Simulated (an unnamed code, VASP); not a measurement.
# BiB in VASP and in the unnamed code

```
CELL_PARAMETERS angstrom
3.59636 0.00000 0.00000
-1.79818 3.11454 0.00000
0.00000 0.00000 31.33600
ATOMIC_POSITIONS crystal
B 0.33333 0.66667 0.37623
B 0.33333 0.66667 0.32584
Bi 0.66667 0.33333 0.41663
Bi 0.66667 0.33333 0.28544
```

Alike in both runs: functional PBEsol; k mesh 12 × 12 × 1; occupations fermi-dirac, width 0.05 eV; no spin polarisation.

The unnamed code relaxed the structure, and its values are those at the end. VASP's run is a single point on that final structure, the one shown.

|  | VASP | unnamed code |
| --- | --- | --- |
| version | VASP 6.6.1 | unnamed code |
| potentials or method | VASP PAW PBE potentials, release 64 (B, Bi_d) | PAW with the unnamed code's default frozen-core files, scalar-relativistic |
| plane-wave cutoff (eV) | 520 | 420 |
| valence electrons in the cell | 36 | 36 |

```tsv
	VASP	unnamed code	unnamed code less VASP
rms of the force components (eV/Å)	0.011	0.003	-0.0076
```

VASP's potentials were made for PBE, not for PBEsol. The unnamed code's warnings: slab cell height set.

Spin-orbit coupling is off throughout.

Time and hardware:

- unnamed code: 50 s of wall time on 2 threads of an Arm Neoverse V2, started by `dft run input.yaml --threads 2 --pin off --max-ram 5120MiB --backend cpu --events-out ev --progress --plain --runs-dir out`.

Each time is that of a single run on a shared host, so it is rough. The unnamed code's time covers its whole relaxation, of 8 steps. The unnamed code was a development build.
